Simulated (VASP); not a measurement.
Write the native input for VASP 6.6.1 that does the following.

```
Task                   : single point
Functional             : PBE
Potentials or basis    : VASP PAW PBE potentials, release 64 (Si, C)
Cutoff                 : 520 eV
k mesh                 : 12 × 12 × 1
Occupations            : gaussian, width 0.04 eV
Spin                   : no spin polarisation
Dipole correction      : yes
Further INCAR settings : ALGO = Normal; EDIFF = 1e-06; NBANDS = 11; NELMDL = -8
```

The structure of SiC lies in POSCAR:

```
SiC
1.0
    3.0965760534      0.0000000000      0.0000000000
   -1.5482880267      2.6817135270      0.0000000000
    0.0000000000      0.0000000000     22.3859835854
Si C
1 1
Direct
    0.0000000000      1.0000000000      0.6712281380
    0.6666666667      0.3333333333      0.6762597840
```

One way to write it, as run:

INCAR

```
  PREC = Accurate
  ENCUT = 520
  EDIFF = 1E-6
  ISMEAR = 0
  SIGMA = 0.04
  LREAL = False
  LASPH = True
  NELM = 120
  ALGO = Normal
  ISIF = 2
  LWAVE = False
  LCHARG = True
  LDIPOL = True
  IDIPOL = 3
  DIPOL = 0.5 0.5 0.674
  GGA = PE
  LELF = True
  LVHAR = True
  LVACPOTAV = True
  NBANDS = 11
  GGA_COMPAT = False
  NELMDL = -8
```

KPOINTS

```
regular mesh
0
Gamma
  12 12 1
```

Potentials or basis: VASP PAW PBE potentials, release 64 (Si, C).

Launch:

```bash
$ cat potpaw_PBE.64/Si/POTCAR potpaw_PBE.64/C/POTCAR > POTCAR
$ mpirun -np 1 vasp_std > vasp.out
```

It gave:

The largest force is 0.632 eV/Å and the band gap on the k mesh is 2.44 eV (least direct gap 2.46 eV).

It took 76 s on 1 thread of AMD EPYC 7R32 (Zen 2), on a shared host, peak memory 0.26 GiB.
